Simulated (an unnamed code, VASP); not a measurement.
TiC: VASP beside the unnamed code

The input INCAR:

```
PREC = Accurate
ENCUT = 520
EDIFF = 1E-6
ISMEAR = 0
SIGMA = 0.1
LREAL = F
LASPH = T
NELM = 100
ALGO = Normal
ISIF = 2
LWAVE = F
LCHARG = F
GGA = PS
NBANDS = 24
```

File KPOINTS:

```
regular mesh
0
Gamma
  18 18 12
```

POSCAR

```
TiC
1.0
    2.1037529307      2.1037529307      0.0000000000
   -2.1037529307      2.1037529307      0.0000000000
    0.0000000000      0.0000000000      4.2075058615
Ti C
2 2
Direct
    0.0000000000      0.0000000000      0.0000000000
    0.5000000000      0.5000000000      0.5000000000
    0.5000000000      0.5000000000      0.0000000000
    0.0000000000      0.0000000000      0.5000000000
```

Input for the unnamed code:

```yaml
crystal:
  lattice:
    - [2.1037529307, 2.1037529307, 0.0]
    - [-2.1037529307, 2.1037529307, 0.0]
    - [0.0, 0.0, 4.2075058615]
  atoms:
    - { symbol: Ti, position: [0.0, 0.0, 0.0] }
    - { symbol: Ti, position: [0.5, 0.5, 0.5] }
    - { symbol: C, position: [0.5, 0.5, 0.0] }
    - { symbol: C, position: [0.0, 0.0, 0.5] }
basis:
  ecutwfc: 420
kpoints:
  mp_grid: { grid: [18, 18, 12] }
hamiltonian:
  xc: pbesol
scf:
  occupations: { method: gaussian, width: 0.1 }
output:
  forces: true
  stress: true
  eigenvalues: true
```

Change from the starting cell: equal strain along all axes, cell held, atoms relaxed: -2.0 %.

Alike in both runs: task single point; functional PBEsol; k mesh 18 × 18 × 12; occupations gaussian, width 0.1 eV; no spin polarisation.

|  | VASP | unnamed code |
| --- | --- | --- |
| version | VASP 6.6.1 | unnamed code |
| potentials or method | VASP PAW PBE potentials, release 64 (Ti_sv, C) | scalar-relativistic, plane waves, PAW |
| plane-wave cutoff (eV) | 520 | 420 |
| valence electrons in the cell | 32 | 32 |

|  | VASP | unnamed code | unnamed code less VASP |
| --- | --- | --- | --- |
| gap on the k mesh at the Fermi level (eV) | none | none | - |
| pressure (GPa) | 18.5 | 18.3 | -0.25 |

VASP's potentials were made for PBE, not for PBEsol. A gap of «none» marks a metal or a gap that the smearing closes.

Cost of the runs:

- unnamed code: 14 s of wall time on 1 thread of an Intel Xeon Platinum 8259CL (Skylake/Cascade Lake), started by `dft run input.yaml --threads 1 --pin off --max-ram 2560MiB --backend cpu --events-out ev --progress --plain --runs-dir out`.

Each time is that of a single run on a host shared with other jobs, which can slow it. A run may also have computed things that aren't shown. The unnamed code was a development build.
